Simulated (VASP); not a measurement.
Input of a VASP 6.6.1 run:

The input INCAR:

```
PREC = Accurate
ENCUT = 600
EDIFF = 1E-6
ISMEAR = 0
SIGMA = 0.1
LREAL = False
LASPH = True
NELM = 60
ALGO = Normal
ISIF = 3
LWAVE = False
LCHARG = False
GGA = PE
IBRION = 2
NSW = 90
EDIFFG = -0.04
```

Contents of KPOINTS:

```
Automatic mesh
0
Gamma
  6 6 1
```

POSCAR

```
Si3Sn2
1.0
    3.0714875300      0.0000000000      0.0000000000
   -1.5357437600      2.6599862300      0.0000000000
    0.0000000000      0.0000000000     24.9032476700
Si Sn
6 4
Direct
    0.6666666700      0.3333333300      0.7500000000
    0.6666666700      0.3333333300      0.1500000000
    0.6666666700      0.3333333300      0.3500000000
    0.3333333300      0.6666666700      0.6500000000
    0.3333333300      0.6666666700      0.8500000000
    0.3333333300      0.6666666700      0.2500000000
    0.6666666700      0.3333333300      0.9500000000
    0.6666666700      0.3333333300      0.5500000000
    0.3333333300      0.6666666700      0.0500000000
    0.3333333300      0.6666666700      0.4500000000
```

Potentials or basis: VASP PAW PBE potentials, release 64 (Si, Sn_d).

Command:

```sh
$ cat potpaw_PBE.64/Si/POTCAR potpaw_PBE.64/Sn_d/POTCAR > POTCAR
$ mpirun -np 1 vasp_std > vasp.out
```

(1) Estimate the relaxed cell.

(2) Estimate the space group after relaxing (to 0.1 Å).

## Answers

(1) a = 3.602 Å, b = 3.602 Å, c = 19.076 Å, α = 90.00°, β = 90.00°, γ = 120.00°.

(2) P6_3/mmc (No. 194).

Caveat: a cell axis changed by over 15 % at a fixed basis, so the end point is rough.

Cost: the PBE cell relaxation behind this (10 atoms in its input) took 15 min (wall time) on one MPI rank of Intel Xeon 6975P-C (Granite Rapids). The host was shared, so the time is rough.
